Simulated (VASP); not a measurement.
# Zr3Si in VASP: a series of runs

The runs below take Zr3Si through single point, relaxation of cell and atoms, with PBE.

Everything below comes from runs of VASP 6.6.1. Logs are shortened: lines on timing, memory, paths and dates and some standing lists are left out, and cuts for length are marked.

## 1. The cell of the first run

The typed cell holds 4 atoms: a = 4.306 Å, b = 4.306 Å, c = 4.306 Å, α = 90.00°, β = 90.00°, γ = 90.00°.

## 2. Single point, PBE

The input, INCAR:

```
PREC = Accurate ; ENCUT = 520
EDIFF = 1E-7 ; ISMEAR = 0
SIGMA = 0.1 ; LREAL = F
LASPH = T ; NELM = 100
ALGO = Fast ; ISIF = 2
LWAVE = F ; LCHARG = F
GGA = PE ; NBANDS = 28
```

The input, KPOINTS:

```
regular mesh
0
Gamma
  6 6 6
```

The input, POSCAR:

```
Zr3Si
1.0
    3.0444171252      1.7576950467      2.4860805109
   -3.0444171252      1.7576950467      2.4860805109
    0.0000000000     -3.5153900935      2.4860805109
Zr Si
3 1
Direct
    0.5000000000      0.5000000000      0.0000000000
    0.0000000000      0.5000000000      0.5000000000
    0.5000000000      0.0000000000      0.5000000000
    0.0000000000      0.0000000000      0.0000000000
```

Potentials or basis: VASP PAW PBE potentials, release 64 (Zr_sv, Si).

Command:

```console
$ cat potpaw_PBE.64/Zr_sv/POTCAR potpaw_PBE.64/Si/POTCAR > POTCAR
$ mpirun -np 1 vasp_std > vasp.out
```

OUTCAR:

```text
PREC = Accurate
   ENCUT = 520
   EDIFF = 1E-7
   ISMEAR = 0
   LREAL = F
   LASPH = T
   NELM = 100
   ISIF = 2
   GGA = PE

 ion  position               nearest neighbor table
   1  0.500  0.500  0.000-   2 3.04   3 3.04   3 3.04   2 3.04   4 3.04   4 3.04   4 3.04   4 3.04
                             3 3.04   2 3.04   2 3.04   3 3.04
   2  0.000  0.500  0.500-   1 3.04   4 3.04   4 3.04   1 3.04   3 3.04   3 3.04   3 3.04   3 3.04
                             1 3.04   4 3.04   1 3.04   4 3.04
   3  0.500  0.000  0.500-   1 3.04   4 3.04   1 3.04   4 3.04   2 3.04   2 3.04   2 3.04   2 3.04
                             1 3.04   4 3.04   4 3.04   1 3.04
   4  0.000  0.000  0.000-   2 3.04   3 3.04   2 3.04   3 3.04   1 3.04   1 3.04   1 3.04   1 3.04
                             2 3.04   3 3.04   3 3.04   2 3.04

  LATTYP: Found a trigonal (rhomboedric) cell.
 ALAT       =     4.3056432523
 COS(alpha) =     0.0000869836

  Lattice vectors:

 A1 = (   3.0444171252,   1.7576950467,   2.4860805109)
 A2 = (  -3.0444171252,   1.7576950467,   2.4860805109)
 A3 = (   0.0000000000,  -3.5153900935,   2.4860805109)

Analysis of symmetry for initial positions (statically):
=====================================================================
 Subroutine PRICEL returns:
 Original cell was already a primitive cell.

 Routine SETGRP: Setting up the symmetry group for a
 trigonal (rhombohedral) supercell.

 Subroutine GETGRP returns: Found 12 space group operations
 (whereof 12 operations were pure point group operations)
 out of a pool of 12 trial point group operations.

The static configuration has the point symmetry D_3d.

Analysis of symmetry for dynamics (positions and initial velocities):
=====================================================================
 Subroutine PRICEL returns:
 Original cell was already a primitive cell.

 Routine SETGRP: Setting up the symmetry group for a
 trigonal (rhombohedral) supercell.

 Subroutine GETGRP returns: Found 12 space group operations
 (whereof 12 operations were pure point group operations)
 out of a pool of 12 trial point group operations.

The dynamic configuration has the point symmetry D_3d.

 Subroutine INISYM returns: Found 12 space group operations
 (whereof 12 operations are pure point group operations),
 and found     1 'primitive' translations

----------------------------------------------------------------------------------------

                                     Primitive cell

  volume of cell :      79.8204

  direct lattice vectors                    reciprocal lattice vectors
     3.044417125  1.757695047  2.486080511     0.164235050  0.094821151  0.134079863
    -3.044417125  1.757695047  2.486080511    -0.164235050  0.094821151  0.134079863
     0.000000000 -3.515390094  2.486080511     0.000000000 -0.189642301  0.134079863

  length of vectors
     4.305643252  4.305643252  4.305643252     0.232253336  0.232253336  0.232253336

  position of ions in fractional coordinates (direct lattice)
     0.500000000  0.500000000  1.000000000
     1.000000000  0.500000000  0.500000000
     0.500000000  1.000000000  0.500000000
     0.000000000  0.000000000  0.000000000

  ion indices of the primitive-cell ions
   primitive index   ion index
                 1           1
                 2           2
                 3           3
                 4           4

----------------------------------------------------------------------------------------

 KPOINTS: regular mesh

Automatic generation of k-mesh.
 Grid dimensions read from file:
 generate k-points for:    6    6    6

 Generating k-lattice:

  Cartesian coordinates                     Fractional coordinates (reciprocal lattice)
     0.027372508  0.015803525  0.022346644     0.166666667 -0.000000000  0.000000000
    -0.027372508  0.015803525  0.022346644    -0.000000000  0.166666667  0.000000000
     0.000000000 -0.031607050  0.022346644     0.000000000  0.000000000  0.166666667

  Length of vectors
     0.038708889  0.038708889  0.038708889

  Shift w.r.t. Gamma in fractional coordinates (k-lattice)
     0.000000000  0.000000000  0.000000000

 Subroutine IBZKPT returns following result:
 ===========================================

 Found     32 irreducible k-points:

 Following reciprocal coordinates:
            Coordinates               Weight
  0.000000  0.000000  0.000000      1.000000
  0.166667 -0.000000  0.000000      6.000000
  0.333333  0.000000  0.000000      6.000000
  0.500000  0.000000  0.000000      3.000000
  0.166667  0.166667  0.000000      6.000000
  0.333333  0.166667  0.000000     12.000000
[... 16 lines left out ...]
  0.500000  0.500000  0.166667      6.000000
 -0.333333  0.500000  0.166667     12.000000
 [... further k-points ...]
   k-points           NKPTS =     32   k-points in BZ     NKDIM =     32   number of bands    NBANDS=     28
   number of dos      NEDOS =    301   number of ions     NIONS =      4
[... 64 lines left out ...]

 E-fermi :   9.7327     XC(G=0): -11.3407

 val. band max:        9.6789787656   @ k =  -0.1667   0.5000   0.1667
 cond. band min:       9.7735139546   @ k =   0.5000   0.1667   0.0000
 fundamental gap:      0.0945351890
 Fermi energy:         9.7326794982

 k-point     1 :       0.0000    0.0000    0.0000
  band No.  band energies     occupation
      1     -38.9539      2.00000
      2     -38.6974      2.00000
      3     -38.6974      2.00000
      4     -17.4100      2.00000
      5     -17.4096      2.00000
      6     -17.4096      2.00000
[... 20 lines left out ...]
     27      14.3119      0.00000
     28      14.3119      0.00000

 k-point     2 :       0.1667   -0.0000    0.0000
  band No.  band energies     occupation
      1     -38.9389      2.00000
      2     -38.7127      2.00000
      3     -38.6972      2.00000
      4     -17.3723      2.00000
      5     -17.3721      2.00000
      6     -17.3558      2.00000
[... 20 lines left out ...]
     27      13.7973      0.00000
     28      14.3248      0.00000

 k-point     3 :       0.3333    0.0000    0.0000
  band No.  band energies     occupation
      1     -38.9000      2.00000
      2     -38.7520      2.00000
      3     -38.6967      2.00000
      4     -17.2796      2.00000
      5     -17.2792      2.00000
      6     -17.2070      2.00000
[... 20 lines left out ...]
     27      13.2517      0.00000
     28      13.4385      0.00000

 k-point     4 :       0.5000    0.0000    0.0000
  band No.  band energies     occupation
      1     -38.8688      2.00000
      2     -38.7834      2.00000
      3     -38.6964      2.00000
      4     -17.2148      2.00000
      5     -17.2144      2.00000
      6     -17.0658      2.00000
[... 20 lines left out ...]
     27      12.3968      0.00000
     28      12.5344      0.00000

 k-point     5 :       0.1667    0.1667    0.0000
  band No.  band energies     occupation
      1     -38.9247      2.00000
      2     -38.7188      2.00000
      3     -38.7052      2.00000
      4     -17.3967      2.00000
      5     -17.3341      2.00000
      6     -17.2558      2.00000
[... 20 lines left out ...]
     27      14.0465      0.00000
     28      14.1832      0.00000

 k-point     6 :       0.3333    0.1667    0.0000
  band No.  band energies     occupation
      1     -38.8877      2.00000
      2     -38.7528      2.00000
      3     -38.7078      2.00000
      4     -17.3390      2.00000
      5     -17.2390      2.00000
      6     -17.1309      2.00000
[... 463 lines left out ...]
      5     -17.2568      2.00000
      6     -17.1501      2.00000
[... 20 lines left out ...]
     27      12.7341      0.00000
     28      13.1103      0.00000

 k-point    22 :      -0.1667    0.3333    0.1667
  band No.  band energies     occupation
      1     -38.8764      2.00000
      2     -38.7534      2.00000
      3     -38.7180      2.00000
      4     -17.4070      2.00000
      5     -17.1794      2.00000
      6     -17.1588      2.00000
[... 20 lines left out ...]
     27      12.9411      0.00000
     28      13.3750      0.00000

 k-point    23 :       0.5000    0.5000    0.1667
  band No.  band energies     occupation
      1     -38.7820      2.00000
      2     -38.7819      2.00000
      3     -38.7818      2.00000
      4     -17.4070      2.00000
      5     -17.4020      2.00000
      6     -17.1709      2.00000
[... 20 lines left out ...]
     27      12.1478      0.00000
     28      13.2044      0.00000

 k-point    24 :      -0.3333    0.5000    0.1667
  band No.  band energies     occupation
      1     -38.8194      2.00000
      2     -38.7822      2.00000
      3     -38.7448      2.00000
      4     -17.3948      2.00000
      5     -17.3451      2.00000
      6     -17.1700      2.00000
[... 20 lines left out ...]
     27      12.6608      0.00000
     28      13.1980      0.00000

 [... further k-points ...]

------------------------ aborting loop because EDIFF is reached ----------------------------------------

  FORCE on cell =-STRESS in cart. coord.  units (eV):
  Direction    XX          YY          ZZ          XY          YZ          ZX
  --------------------------------------------------------------------------------------
  -------------------------------------------------------------------------------------
  Total        0.0375566      0.0375566      0.0272299      0.0000000     -0.0000000      0.0000000
  in kB        0.7538456      0.7538456      0.5465649      0.0000000     -0.0000000      0.0000000
  external PRESSURE =       0.6847520 kB  Pullay stress =       0.0000000 kB

 VOLUME and BASIS-vectors are now :
 -----------------------------------------------------------------------------
  energy-cutoff  :      520.00
  volume of cell :       79.82
      direct lattice vectors                 reciprocal lattice vectors
     3.044417125  1.757695047  2.486080511     0.164235050  0.094821151  0.134079863
    -3.044417125  1.757695047  2.486080511    -0.164235050  0.094821151  0.134079863
     0.000000000 -3.515390094  2.486080511     0.000000000 -0.189642301  0.134079863

 POSITION                                       TOTAL-FORCE (eV/Angst)
 -----------------------------------------------------------------------------------
      0.00000      1.75770      2.48608         0.000000      0.000000      0.000000
     -1.52221     -0.87885      2.48608        -0.000000     -0.000000      0.000000
      1.52221     -0.87885      2.48608        -0.000000      0.000000     -0.000000
      0.00000      0.00000      0.00000        -0.000000     -0.000000     -0.000000
 -----------------------------------------------------------------------------------
    total drift:                                0.000000      0.000000     -0.000000

  FREE ENERGIE OF THE ION-ELECTRON SYSTEM (eV)
  ---------------------------------------------------
  free  energy   TOTEN  =       -32.4808527212 eV

  energy  without entropy=      -32.4684456050  energy(sigma->0) =      -32.47464916
```

Wall time 41 s (1 thread of Intel Xeon 6975P-C (Granite Rapids), shared host); peak memory 0.21 GiB.

What came out:

```
Free energy            : -32.4809 eV
Pressure               : 0.1 GPa
Band gap on the k mesh : zero (band 20 reaches 10.41 eV, above the bottom of band 21 at 9.21 eV)
```

Levels at points of the mesh, in eV from the Fermi level:
```tsv
k point	band 16	band 17	band 18	band 19	band 20	band 21	band 22	band 23	band 24	band 25
(0.00, 0.00, 0.00)	-2.46	-1.96	-1.96	-1.96	-0.53	-0.53	-0.53	2.22	2.22	2.22
(0.50, 0.00, 0.00)	-2.45	-2.45	-1.27	-0.69	0.61	0.61	0.79	0.87	1.93	2.24
(0.50, 0.50, 0.00)	-3.03	-1.02	-0.67	-0.66	-0.43	0.68	0.68	1.38	2.06	2.06
(0.50, 0.50, 0.50)	-2.56	-1.96	-1.96	-1.96	0.68	0.68	0.68	1.94	2.01	2.01
```

## 3. Single point, PBE, collinear spin, ferromagnetic start

The input, INCAR:

```
  PREC = Accurate
  ENCUT = 520
  EDIFF = 1E-6
  ISMEAR = 0
  SIGMA = 0.1
  LREAL = F
  LASPH = T
  NELM = 150
  ALGO = Normal
  ISIF = 2
  LWAVE = F
  LCHARG = F
  ISPIN = 2
  MAGMOM = 1 1 1 0
  LORBIT = 11
  LMAXMIX = 4
  GGA = PE
  NBANDS = 32
```

The input, KPOINTS:

```
Automatic mesh
0
Gamma
  4 4 4
```

The input, POSCAR:

```
Zr3Si
1.0
    4.3056432523      0.0000000000      0.0000000000
    0.0000000000      4.3056432523      0.0000000000
    0.0000000000      0.0000000000      4.3056432523
Zr Si
3 1
Direct
    0.5000000000      0.0000000000      0.5000000000
    0.5000000000      0.5000000000      0.0000000000
    0.0000000000      0.5000000000      0.5000000000
    0.0000000000      0.0000000000      0.0000000000
```

Potentials or basis: VASP PAW PBE potentials, release 64 (Zr_sv, Si).

Command:

```console
$ cat potpaw_PBE.64/Zr_sv/POTCAR potpaw_PBE.64/Si/POTCAR > POTCAR
$ mpirun -np 1 vasp_std > vasp.out
```

Wall time 18 s (1 thread of Intel Xeon 6975P-C (Granite Rapids), shared host); peak memory 0.21 GiB.

It converged, with:

```
Free energy                                           : -32.5121 eV
Pressure                                              : 0.5 GPa
Band gap on the k mesh                                : zero (filled and empty bands overlap)
Net moment                                            : 0.00 μB per cell
Valence electrons inside the program's atomic spheres : Zr 9.93; Si 1.60
```

Levels at points of the mesh, in eV from the Fermi level:
Spin up:
```
           k point  band 16  band 17  band 18  band 19  band 20  band 21  band 22  band 23  band 24  band 25
(0.00, 0.00, 0.00)    -2.33    -1.83    -1.83    -1.83    -0.38    -0.38    -0.38     2.34     2.34     2.34
(0.50, 0.00, 0.00)    -2.31    -2.31    -1.15    -0.57     0.74     0.74     0.92     0.99     2.06     2.37
(0.50, 0.50, 0.00)    -2.90    -0.88    -0.54    -0.54    -0.30     0.81     0.81     1.51     2.19     2.19
(0.50, 0.50, 0.50)    -2.43    -1.81    -1.81    -1.81     0.79     0.79     0.79     2.08     2.14     2.14
```
Spin down:
```csv
k point,band 18,band 19,band 20,band 21,band 22,band 23
"(0.00, 0.00, 0.00)",-1.83,-1.83,-0.38,-0.38,-0.38,2.34
"(0.50, 0.00, 0.00)",-1.15,-0.57,0.74,0.74,0.92,0.99
"(0.50, 0.50, 0.00)",-0.54,-0.54,-0.30,0.81,0.81,1.51
"(0.50, 0.50, 0.50)",-1.81,-1.81,0.79,0.79,0.79,2.08
```

Caveat: the k points lie up to 0.36 Å⁻¹ apart.

## 4. Single point, PBE

The input, INCAR:

```
ALGO = Fast ; EDIFF = 1E-7
ENCUT = 520 ; GGA = PE
ISIF = 2 ; ISMEAR = 0
LASPH = True ; LCHARG = False
LREAL = False ; LWAVE = False
NBANDS = 28 ; NELM = 80
PREC = Accurate ; SIGMA = 0.1
```

The input, KPOINTS:

```
k-points
0
Gamma
  12 12 12
```

The input, POSCAR:

```
Zr3Si
1.0
    4.3084557118      0.0000000000      0.0000000000
    0.0000000000      4.3084557118      0.0000000000
    0.0000000000      0.0000000000      4.3084557118
Zr Si
3 1
Direct
    0.5000000000      0.0000000000      0.5000000000
    0.5000000000      0.5000000000      0.0000000000
    0.0000000000      0.5000000000      0.5000000000
    0.0000000000      0.0000000000      0.0000000000
```

Command:

```console
$ cat potpaw_PBE.64/Zr_sv/POTCAR potpaw_PBE.64/Si/POTCAR > POTCAR
$ mpirun -np 1 vasp_std > vasp.out
```

It took 87 s on 1 thread of Intel Xeon 6975P-C (Granite Rapids), shared host; peak memory 0.28 GiB.

The run converged. Its results:

| Quantity | Value |
| --- | --- |
| Free energy | -32.4589 eV |
| Pressure | 0.0 GPa |
| Band gap on the k mesh | zero (band 20 reaches 10.37 eV, above the bottom of band 21 at 9.20 eV) |

Levels at points of the mesh, in eV from the Fermi level:
```
           k point  band 17  band 18  band 19  band 20  band 21  band 22  band 23  band 24
(0.00, 0.00, 0.00)    -1.98    -1.98    -1.98    -0.53    -0.53    -0.53     2.19     2.19
(0.50, 0.00, 0.00)    -2.46    -1.30    -0.71     0.58     0.58     0.77     0.84     1.89
(0.50, 0.50, 0.00)    -1.06    -0.70    -0.70    -0.46     0.65     0.65     1.35     2.02
(0.50, 0.50, 0.50)    -1.96    -1.96    -1.96     0.64     0.64     0.64     1.89     1.97
```

## 5. Relaxation of cell and atoms, PBE

The input, INCAR:

```
SYSTEM = Zr3Si
PREC = Accurate
ENCUT = 600
EDIFF = 1E-7
ISMEAR = 0
SIGMA = 0.1
LREAL = .FALSE.
LASPH = .TRUE.
NELM = 80
ALGO = Fast
ISIF = 3
LWAVE = .FALSE.
LCHARG = .FALSE.
GGA = PE
IBRION = 2
NSW = 100
EDIFFG = -0.01
```

The input, KPOINTS:

```
regular mesh
0
G
  12 12 12
  0 0 0
```

The input, POSCAR:

```
Zr3Si
1.0
    4.3056432523      0.0000000000      0.0000000000
    0.0000000000      4.3056432523      0.0000000000
    0.0000000000      0.0000000000      4.3056432523
Zr Si
3 1
Direct
    0.5000000000      0.0000000000      0.5000000000
    0.5000000000      0.5000000000      0.0000000000
    0.0000000000      0.5000000000      0.5000000000
    0.0000000000      0.0000000000      0.0000000000
```

Command:

```console
$ cat potpaw_PBE.64/Zr_sv/POTCAR potpaw_PBE.64/Si/POTCAR > POTCAR
$ mpirun -np 1 vasp_std > vasp.out
```

Run time: 5.7 min. Hardware: 1 thread of Intel Xeon 6975P-C (Granite Rapids), shared host; peak memory 0.33 GiB.

Results (log left out):

| Property | Result |
| --- | --- |
| Free energy | -32.4588 eV |
| Relaxed volume | 20.00 Å³/atom |
| Relaxed cell | a = 4.309 Å, b = 4.309 Å, c = 4.309 Å, α = 90.00°, β = 90.00°, γ = 90.00° |
| Space group after relaxing (to 0.05 Å) | Pm-3m (No. 221) |
| Energy gained by relaxing | 0.0 meV/atom |
| Ionic steps | 3 |
| Pressure after relaxing | 0.0 GPa |
| Band gap on the k mesh | zero (band 20 reaches 10.37 eV, above the bottom of band 21 at 9.20 eV) |

Step by step:
| step | energy change (eV) | largest force (eV/Å) | pressure (GPa) | volume (Å³) |
| --- | --- | --- | --- | --- |
| 1 | 0.0000 | 0.0000 | 0.26 | 79.82 |
| 2 | 0.0000 | 0.0000 | -0.27 | 80.20 |
| 3 | -0.0002 | 0.0000 | -0.01 | 80.01 |

Final structure:
```xyz
4
Lattice="4.3090 0.0000 0.0000 0.0000 4.3090 0.0000 0.0000 0.0000 4.3090" Properties=species:S:1:pos:R:3 pbc="T T T"
Zr    2.1545    0.0000    2.1545
Zr    2.1545    2.1545    0.0000
Zr    0.0000    2.1545    2.1545
Si    0.0000    0.0000    0.0000
```

Levels at points of the mesh, in eV from the Fermi level:
```
           k point  band 18  band 19  band 20  band 21  band 22  band 23
(0.00, 0.00, 0.00)    -1.98    -1.98    -0.53    -0.53    -0.53     2.19
(0.50, 0.00, 0.00)    -1.30    -0.71     0.58     0.58     0.77     0.84
(0.50, 0.50, 0.00)    -0.69    -0.69    -0.46     0.65     0.65     1.35
(0.50, 0.50, 0.50)    -1.96    -1.96     0.64     0.64     0.64     1.89
```

## 6. Summary

```tsv
task	spin	cell	k mesh	cutoff (eV)	gap on the mesh (eV)	pressure (GPa)
single point	off	a = 4.306 Å, 4 atoms	6 × 6 × 6	520	none	0.1
single point	collinear, ferromagnetic start	a = 4.306 Å, 4 atoms	4 × 4 × 4	520	none	0.5
single point	off	a = 4.308 Å, 4 atoms	12 × 12 × 12	520	none	0.0
relaxation of cell and atoms	off	relaxed from a = 4.306 Å, 4 atoms	12 × 12 × 12	600	none	0.0
```

Alike in all rows: level PBE; potentials or basis VASP PAW PBE potentials, release 64 (Zr_sv, Si); smearing gaussian 0.1 eV.

Caveats: some runs use coarse meshes.

Total energies depend on the potentials used, so only differences within one code and one set of settings carry meaning.
